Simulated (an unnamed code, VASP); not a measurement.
## One calculation of Te, two programs

```
Te
1.0
     2.92646    0.00000    0.00000
     0.00000    4.92148    0.00000
     0.00000    0.00000    5.96737
Te
3
Direct
  0.00000 0.00000 0.25585
  0.00000 0.00000 0.74415
  0.00000 0.50000 0.00000
```

Alike in both runs: task relaxation of cell and atoms; functional PBE; k mesh 6 × 4 × 4; occupations gaussian, width 0.1 eV; no spin polarisation.

```csv
,VASP,unnamed code
version,VASP 6.6.1,unnamed code
potentials or method,"VASP PAW PBE potentials, release 64 (Te), cutoff 600 eV","scalar-relativistic, plane waves, PAW"
valence electrons in the cell,18,48
```

```csv
,VASP,unnamed code,unnamed code less VASP
"gap on the k mesh at the Fermi level, each at its own relaxed structure (eV)",none,none,-
relaxed volume (Å³/atom),37.85,37.74,-0.112
relaxed cell length with the largest relative difference (Å),5.532,5.479,-0.0530
```

A gap of «none» marks a metal or a gap that the smearing closes. VASP's potentials hold 18 valence electrons a cell and the unnamed code's 48, so a difference there can come from the potentials and not from the codes.

Spin-orbit coupling is off throughout. Noted on VASP's run: the volume moved by over 15 %.

Cost of the runs:

|  | VASP | unnamed code |
| --- | --- | --- |
| wall time | not given | 38 s |
| run on | 1 core | 1 thread |
| processor | Intel Xeon 6975P-C | Arm Neoverse V1 |
| launch command | `mpirun -np 1 vasp_std > vasp.out` | `dft run input.yaml --threads 1 --pin off --max-ram 2560MiB --backend cpu --events-out ev --progress --plain --runs-dir out` |

Each run was timed once on a shared host, so it is rough. The unnamed code's time covers its whole relaxation, of 7 steps. The unnamed code was a development build.
